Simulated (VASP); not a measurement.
# Si3B5 (P1) in VASP: relaxation of cell and atoms with PBE

Aim: the relaxation of cell and atoms of Si3B5 with PBE.

Program: VASP 6.6.1. These are calculated values, not measurements. Logs are shortened: lines on timing, memory, paths and dates and some standing lists are left out, and cuts for length are marked.

**1. The cell of the first run**

The typed cell holds 8 atoms: a = 4.551 Å, b = 4.532 Å, c = 4.494 Å, α = 90.67°, β = 90.39°, γ = 89.45°.

**2. Relaxation of cell and atoms, PBE**

Contents of INCAR:

```
SYSTEM = Si3B5
ALGO = Normal ; EDIFF = 1E-7
EDIFFG = -0.025 ; ENCUT = 600
GGA = PE ; IBRION = 2
ISIF = 3 ; ISMEAR = 0
LASPH = .TRUE. ; LCHARG = .FALSE.
LREAL = .FALSE. ; LWAVE = .FALSE.
NELM = 60 ; NSW = 80
PREC = Accurate ; SIGMA = 0.2
```

Contents of KPOINTS:

```
k-points
0
G
  6 6 6
  0 0 0
```

Contents of POSCAR:

```
Si3B5
1.0
    4.5506259187      0.0219399856     -0.0154856032
    0.0219399856      4.5319921976     -0.0263277800
   -0.0154856032     -0.0263277800      4.4935898005
Si B
3 5
Direct
    0.5008879278      0.4976173759      1.0207943767
    0.4840908930      1.0007095106      0.4752416672
    1.0035032514      0.5089802976      0.5106528359
    0.0069775689     -0.0058886056     -0.0104617564
    0.2127246606      0.7857711106      0.7827249860
    0.7910043001      0.2267181797      0.7701250826
    0.7755224406      0.7733453705      0.2173562920
    0.2252889577      0.2127467606      0.2335665159
```

Potentials or basis: VASP PAW PBE potentials, release 64 (Si, B).

Launch:

```
$ cat potpaw_PBE.64/Si/POTCAR potpaw_PBE.64/B/POTCAR > POTCAR
$ mpirun -np 1 vasp_std > vasp.out
```

OUTCAR:

```text
SYSTEM = Si3B5
   EDIFF = 1E-7
   EDIFFG = -0.025
   ENCUT = 600
   GGA = PE
   IBRION = 2
   ISIF = 3
   ISMEAR = 0
   LASPH = .TRUE.
   LREAL = .FALSE.
   NELM = 60
   NSW = 80
   PREC = Accurate

 ion  position               nearest neighbor table
   1  0.501  0.498  0.021-   7 1.97   8 2.06   6 2.12   5 2.13   2 3.04   2 3.06
   2  0.484  0.001  0.475-   8 1.86   7 2.03   5 2.11   6 2.17   1 3.04   1 3.06   3 3.14
   3  0.004  0.509  0.511-   5 1.99   6 2.00   7 2.06   8 2.08   2 3.14
   4  0.007  0.994  0.990-   5 1.61   6 1.74   8 1.77   7 1.79
   5  0.213  0.786  0.783-   4 1.61   3 1.99   2 2.11   1 2.13
   6  0.791  0.227  0.770-   4 1.74   3 2.00   1 2.12   2 2.17
   7  0.776  0.773  0.217-   4 1.79   1 1.97   2 2.03   3 2.06
   8  0.225  0.213  0.234-   4 1.77   2 1.86   1 2.06   3 2.08

  LATTYP: Found a triclinic cell.
 ALAT       =     4.4936936089
 B/A-ratio  =     1.4183110790
 C/A-ratio  =     1.0085515771
 COS(alpha) =     0.0013253492
 COS(beta)  =     0.0116843602
 COS(gamma) =     0.7001536408

  Lattice vectors:

 A1 = (   0.0154856032,   0.0263277800,  -4.4935898005)
 A2 = (  -4.5351403155,   0.0043877944,  -4.4781041973)
 A3 = (   0.0219399856,   4.5319921976,  -0.0263277800)

Analysis of symmetry for initial positions (statically):
=====================================================================
 Subroutine PRICEL returns:
 Original cell was already a primitive cell.

 Routine SETGRP: Setting up the symmetry group for a
 triclinic supercell.

 Subroutine GETGRP returns: Found  1 space group operations
 (whereof  1 operations were pure point group operations)
 out of a pool of  2 trial point group operations.

The static configuration has the point symmetry C_1 .

Analysis of symmetry for dynamics (positions and initial velocities):
=====================================================================
 Subroutine PRICEL returns:
 Original cell was already a primitive cell.

 Routine SETGRP: Setting up the symmetry group for a
 triclinic supercell.

 Subroutine GETGRP returns: Found  1 space group operations
 (whereof  1 operations were pure point group operations)
 out of a pool of  2 trial point group operations.

The dynamic configuration has the point symmetry C_1 .

 Subroutine INISYM returns: Found  1 space group operations
 (whereof  1 operations are pure point group operations),
 and found     1 'primitive' translations

----------------------------------------------------------------------------------------

                                     Primitive cell

  volume of cell :      92.6667

  direct lattice vectors                    reciprocal lattice vectors
     4.550625919  0.021939986 -0.015485603     0.219757654 -0.001059513  0.000751111
     0.021939986  4.531992198 -0.026327780    -0.001059513  0.220666132  0.001289224
    -0.015485603 -0.026327780  4.493589800     0.000751111  0.001289224  0.222549369

  length of vectors
     4.550705156  4.532121776  4.493693609     0.219761492  0.220672442  0.222554370

  position of ions in fractional coordinates (direct lattice)
     0.500887928  0.497617376  0.020794377
     0.484090893  0.000709511  0.475241667
     0.003503251  0.508980298  0.510652836
     0.006977569  0.994111394  0.989538244
     0.212724661  0.785771111  0.782724986
     0.791004300  0.226718180  0.770125083
     0.775522441  0.773345371  0.217356292
     0.225288958  0.212746761  0.233566516

  ion indices of the primitive-cell ions
   primitive index   ion index
                 1           1
                 2           2
                 3           3
                 4           4
                 5           5
                 6           6
                 7           7
                 8           8

----------------------------------------------------------------------------------------

 KPOINTS: k-points

Automatic generation of k-mesh.
 Grid dimensions read from file:
 generate k-points for:    6    6    6

 Generating k-lattice:

  Cartesian coordinates                     Fractional coordinates (reciprocal lattice)
     0.036626276 -0.000176586  0.000125185     0.166666667 -0.000000000 -0.000000000
    -0.000176586  0.036777689  0.000214871    -0.000000000  0.166666667  0.000000000
     0.000125185  0.000214871  0.037091561     0.000000000  0.000000000  0.166666667

  Length of vectors
     0.036626915  0.036778740  0.037092395

  Shift w.r.t. Gamma in fractional coordinates (k-lattice)
     0.000000000  0.000000000  0.000000000

 Subroutine IBZKPT returns following result:
 ===========================================

 Found    112 irreducible k-points:

 Following reciprocal coordinates:
            Coordinates               Weight
  0.000000  0.000000  0.000000      1.000000
  0.166667  0.000000  0.000000      2.000000
  0.333333  0.000000  0.000000      2.000000
  0.500000 -0.000000  0.000000      1.000000
  0.000000  0.166667  0.000000      2.000000
  0.166667  0.166667  0.000000      2.000000
[... 16 lines left out ...]
  0.333333  0.000000  0.166667      2.000000
  0.500000 -0.000000  0.166667      2.000000
 [... further k-points ...]
   k-points           NKPTS =    112   k-points in BZ     NKDIM =    112   number of bands    NBANDS=     18
   number of dos      NEDOS =    301   number of ions     NIONS =      8
   total plane-waves  NPLWV =  46656
   dimension x,y,z NGX =    36 NGY =   36 NGZ =   36
   dimension x,y,z NGXF=    72 NGYF=   72 NGZF=   72
   ions per type =               3   5
   NGX,Y,Z   is equivalent  to a cutoff of  13.15, 13.21, 13.32 a.u.
   NGXF,Y,Z  is equivalent  to a cutoff of  26.30, 26.41, 26.64 a.u.
 SYSTEM =  Si3B5
   PREC   = accura    normal or accurate (medium, high low for compatibility)
   ISTART =      0    job   : 0-new  1-cont  2-samecut
   ICHARG =      2    charge: 1-file 2-atom 10-const
   ISPIN  =      1    spin polarized calculation?
   LNONCOLLINEAR =      F non collinear calculations
   LSORBIT =      F    spin-orbit coupling
   LASPH  =      T    aspherical Exc in radial PAW
   ENCUT  =  600.0 eV  44.10 Ry    6.64 a.u.   9.09  9.05  8.98*2*pi/ulx,y,z
   NELM   =     60;   NELMIN=  2; NELMDL= -5     # of ELM steps
   EDIFF  = 0.1E-06   stopping-criterion for ELM
   LREAL  =      F    real-space projection
   EDIFFG = -.3E-01   stopping-criterion for IOM
   NSW    =     80    number of steps for IOM
   IBRION =      2    ionic relax: 0-MD 1-quasi-New 2-CG
   NFREE  =      1    steps in history (QN), initial steepest desc. (CG)
   ISIF   =      3    stress and relaxation
   ISYM   =      2    0-nonsym 1-usesym 2-fastsym
   POTIM  = 0.5000    time-step for ionic-motion
   TEBEG  =    0.0;   TEEND  =   0.0 temperature during run
   PSTRESS=    0.0 pullay stress
   NELECT =      27.0000    total number of electrons
   NUPDOWN=      -1.0000    fix difference up-down
   EMIN   =  10.00;   EMAX   =-10.00  energy-range for DOS
   EFERMI =   0.00;   METHOD = LEGACY
   ISMEAR =     0;   SIGMA  =   0.20  broadening in eV -4-tet -1-fermi 0-gaus
   EFERMI_NEDOS =   21; number of points for ismear=-14 and -15
   IALGO  =     38    algorithm
   IMIX   =      4    mixing-type and parameters
     AMIX     =   0.40;   BMIX     =  1.00
     AMIX_MAG =   1.60;   BMIX_MAG =  1.00
  volume/ion in A,a.u.               =      11.58        78.17
  Fermi-wavevector in a.u.,A,eV,Ry     =   1.085313  2.050943 16.026348  1.177903
  Thomas-Fermi vector in A             =   2.221423
   LORBIT       =      0    0 simple, 1 ext, 2 COOP (PROOUT), +10 PAW based schemes
   GGA     = PE    functional components
   LHFCALC =     F    Hartree Fock is set to
   AEXX    =    0.0000 exact exchange contribution
   IVDW    =     0    specifies the selected vdW correction
   LEPSILON=     F    determine dielectric tensor
   LRPA    =     F    only Hartree local field effects (RPA)
 conjugate gradient relaxation of ions
 non-spin polarized calculation
 Gauss-broadening in eV      SIGMA  =   0.20
  energy-cutoff  :      600.00
  volume of cell :       92.67
 maximum number of plane-waves:      3110
   NGX = 19   NGY = 19   NGZ = 17

--------------------------------------- Ionic step        1  -------------------------------------------

 number of electron      27.0000001 magnetization

 Free energy of the ion-electron system (eV)
  ---------------------------------------------------
  ext. energy  EPLUGINS =         0.00000000
  ---------------------------------------------------
  free energy    TOTEN  =       -45.43443373 eV

  energy without entropy =      -45.38681156  energy(sigma->0) =      -45.41062264

------------------------ aborting loop because EDIFF is reached ----------------------------------------

  FORCE on cell =-STRESS in cart. coord.  units (eV):
  Direction    XX          YY          ZZ          XY          YZ          ZX
  --------------------------------------------------------------------------------------
  -------------------------------------------------------------------------------------
  Total        0.8324140      1.2294580      1.1540081     -1.8138555      0.4296910      1.0137463
  in kB       14.3921669     21.2569283     19.9524232    -31.3609689      7.4292167     17.5273427
  external PRESSURE =      18.5338394 kB  Pullay stress =       0.0000000 kB
[... 107 lines left out ...]
  FREE ENERGIE OF THE ION-ELECTRON SYSTEM (eV)
  ---------------------------------------------------
  free  energy   TOTEN  =       -45.7826319918 eV

  energy  without entropy=      -45.7346939138  energy(sigma->0) =      -45.75866295

[... ionic steps 4 to 10 ...]

--------------------------------------- Ionic step       11  -------------------------------------------

 number of electron      27.0000001 magnetization

------------------------ aborting loop because EDIFF is reached ----------------------------------------

  FORCE on cell =-STRESS in cart. coord.  units (eV):
  Direction    XX          YY          ZZ          XY          YZ          ZX
  --------------------------------------------------------------------------------------
  -------------------------------------------------------------------------------------
  Total        0.0864132      0.0073699      0.0388919      0.0223512      0.0367541     -0.0482113
  in kB        1.4951439      0.1275153      0.6729187      0.3867269      0.6359290     -0.8341644
  external PRESSURE =       0.7651926 kB  Pullay stress =       0.0000000 kB
[... 69 lines left out ...]
  energy  without entropy=      -45.7970561740  energy(sigma->0) =      -45.82107844

--------------------------------------- Ionic step       13  -------------------------------------------

 number of electron      27.0000001 magnetization

 Free energy of the ion-electron system (eV)
  ---------------------------------------------------
  ext. energy  EPLUGINS =         0.00000000
  ---------------------------------------------------
  free energy    TOTEN  =       -45.84525515 eV

  energy without entropy =      -45.79721417  energy(sigma->0) =      -45.82123466

 E-fermi :   5.4707     XC(G=0): -10.6535

 val. band max:        5.4271571750   @ k =  -0.1667   0.1667   0.5000
 cond. band min:       5.5577756719   @ k =   0.3333  -0.3333   0.3333
 fundamental gap:      0.1306184969
 Fermi energy:         5.4706854749

 k-point     1 :       0.0000    0.0000    0.0000
  band No.  band energies     occupation
      1      -7.0580      2.00000
      2      -1.2609      2.00000
      3      -1.1196      2.00000
      4      -1.1181      2.00000
      5      -1.0879      2.00000
      6      -1.0838      2.00000
[... 10 lines left out ...]
     17       8.5122      0.00000
     18       8.5181      0.00000
[... 466 lines left out ...]
      2      -5.3226      2.00000
      3      -1.7862      2.00000
      4      -1.6549      2.00000
      5       0.1105      2.00000
      6       0.2579      2.00000
[... 10 lines left out ...]
     17      10.2728      0.00000
     18      10.6625      0.00000

 [... further k-points ...]

------------------------ aborting loop because EDIFF is reached ----------------------------------------

  FORCE on cell =-STRESS in cart. coord.  units (eV):
  Direction    XX          YY          ZZ          XY          YZ          ZX
  --------------------------------------------------------------------------------------
  -------------------------------------------------------------------------------------
  Total       -0.0145282     -0.0058977     -0.0063237     -0.0083447      0.0065720      0.0148380
  in kB       -0.2511955     -0.1019722     -0.1093384     -0.1442820      0.1136307      0.2565518
  external PRESSURE =      -0.1541687 kB  Pullay stress =       0.0000000 kB
[... 23 lines left out ...]
  FREE ENERGIE OF THE ION-ELECTRON SYSTEM (eV)
  ---------------------------------------------------
  free  energy   TOTEN  =       -45.8452551459 eV

  energy  without entropy=      -45.7972141656  energy(sigma->0) =      -45.82123466

 reached required accuracy - stopping structural energy minimisation
```

Wall time 9.7 min (1 thread of Intel Xeon 6975P-C (Granite Rapids), shared host); peak memory 0.33 GiB.

What came out:

```
Free energy                  : -45.8453 eV
Energy gained by relaxing    : 51.4 meV/atom
Ionic steps                  : 13
Pressure after relaxing      : 0.0 GPa
Largest force after relaxing : 0.024 eV/Å
Band gap on the k mesh       : zero (an odd number of electrons rules out a gap without spin polarisation)
```

Forces in eV/Å, atoms in the order of the input:
```
Si   0.006  0.011  0.010
Si  -0.009  0.000 -0.006
Si  -0.004  0.001  0.007
B    0.013 -0.017 -0.001
B   -0.009 -0.001  0.002
B   -0.015  0.015 -0.009
B    0.003  0.008 -0.009
B    0.017 -0.017  0.005
```

Step by step:
```csv
step,energy change (eV),largest force (eV/Å),pressure (GPa),volume (Å³)
1,0.0000,2.4753,1.85,92.67
2,-0.3256,0.6590,-2.32,94.46
3,-0.3482,0.5626,-1.85,94.03
4,-0.3904,0.2852,0.39,92.41
5,-0.3904,0.2766,0.47,92.36
6,-0.4021,0.1608,0.24,92.50
7,-0.4064,0.1627,0.02,92.64
8,-0.4094,0.0595,-0.09,92.71
9,-0.4095,0.0615,-0.11,92.72
10,-0.4102,0.0497,0.06,92.61
11,-0.4102,0.0498,0.08,92.60
12,-0.4107,0.0271,0.03,92.63
13,-0.4108,0.0240,-0.02,92.66
```

Final structure:
```yaml
crystal:
  lattice:
    - [4.52529, 0.00213, -0.00300]
    - [0.00213, 4.52556, -0.00297]
    - [-0.00299, -0.00307, 4.52474]
  atoms:
    - { symbol: Si, position: [0.49992, 0.49953, 0.99969] }
    - { symbol: Si, position: [0.50010, 0.00003, 0.49991] }
    - { symbol: Si, position: [0.99995, 0.50017, 0.50010] }
    - { symbol: B, position: [0.99907, 0.99934, 0.00088] }
    - { symbol: B, position: [0.21894, 0.78242, 0.78146] }
    - { symbol: B, position: [0.78269, 0.21844, 0.78135] }
    - { symbol: B, position: [0.78114, 0.78094, 0.21879] }
    - { symbol: B, position: [0.21819, 0.21913, 0.21780] }
```

Caveat: an odd number of electrons without spin polarisation forces a metal; a magnetic or distorted state may lie lower.

The gap in the log of VASP goes by the Fermi energy; the results here count the filled bands.